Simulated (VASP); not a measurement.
Here is a VASP 6.6.1 calculation.

INCAR

```
SYSTEM = CaBr
PREC = Accurate
ENCUT = 500
EDIFF = 1E-6
ISMEAR = -1
SIGMA = 0.05
LREAL = .False.
LASPH = .True.
NELM = 120
ALGO = Normal
ISIF = 2
LWAVE = .False.
LCHARG = .True.
GGA = PE
LELF = .True.
LVHAR = .True.
NBANDS = 16
GGA_COMPAT = .False.
```

File KPOINTS:

```
Automatic mesh
0
Gamma
  7 7 5
  0 0 0
```

The input POSCAR:

```
CaBr
1.0
    3.9170223818      0.0783404476      0.0000000000
   -1.8906663731      3.3530706660      0.0000000000
    0.0000000000      0.0000000000      4.3410340000
Br Ca
1 1
Direct
    0.3333333333      0.6666666667      0.5000000000
    0.0000000000      0.0000000000      0.0000000000
```

Potentials or basis: VASP PAW PBE potentials, release 64 (Br, Ca_sv).

Launch:

```console
$ cat potpaw_PBE.64/Br/POTCAR potpaw_PBE.64/Ca_sv/POTCAR > POTCAR
$ mpirun -np 1 vasp_std > vasp.out
```

What does it give for the pressure?

0.4 GPa.

What does it give for the largest force?

0.014 eV/Å.

Predict the band gap on the k mesh.

zero (an odd number of electrons rules out a gap without spin polarisation).

Stress tensor (GPa, compression positive):
```
 0.20 -0.65  0.00
-0.65  0.24  0.00
 0.00  0.00  0.83
```

Caveat: an odd number of electrons without spin polarisation forces a metal; a magnetic or distorted state may lie lower.

Time and hardware: the PBE single point behind this (2 atoms in its input) needed 48 s on one MPI rank of Intel Xeon (Emerald Rapids). The host was shared with other jobs.
